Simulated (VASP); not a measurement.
Input of a VASP 6.6.1 run:

File INCAR:

```
ALGO = Normal ; EDIFF = 1E-6
ENCUT = 520 ; GGA = PE
ISIF = 2 ; ISMEAR = 0
LASPH = True ; LCHARG = False
LREAL = False ; LWAVE = False
NBANDS = 38 ; NELM = 80
PREC = Accurate ; SIGMA = 0.1
```

Contents of KPOINTS:

```
k-points
0
Gamma
  6 6 6
```

File POSCAR:

```
Ta3WN2
1.0
    3.4086351532      1.9679764232      3.3794349719
   -3.4086351532      1.9679764232      3.3794349719
    0.0000000000     -3.9359528465      3.3794349719
Ta W N
3 1 2
Direct
    0.5000000000      0.0000000000      0.0000000000
    0.0000000000      0.0000000000      0.5000000000
    0.0000000000      0.5000000000      0.0000000000
    0.0000000000      0.0000000000      0.0000000000
    0.2203931140      0.2203931140      0.2203931140
    0.7796068860      0.7796068860      0.7796068860
```

Potentials or basis: VASP PAW PBE potentials, release 64 (Ta_pv, W_sv, N).

Run with:

```sh
$ cat potpaw_PBE.64/Ta_pv/POTCAR potpaw_PBE.64/W_sv/POTCAR potpaw_PBE.64/N/POTCAR > POTCAR
$ mpirun -np 1 vasp_std > vasp.out
```

Question: Predict the largest force.

Answer: 0.066 eV/Å.

Question: Estimate the band gap on the k mesh.

Answer: Zero (an odd number of electrons rules out a gap without spin polarisation).

Stress tensor (GPa, compression positive):
```
0.48 0.00 0.00
0.00 0.48 0.00
0.00 0.00 0.39
```

Caveat: spin-orbit coupling is left out, which moves the levels of the heavy elements.

Cost: the PBE single point behind this (6 atoms in its input) took 76 s of wall time on one MPI rank of Intel Xeon 6975P-C (Granite Rapids). The host was shared with other jobs.
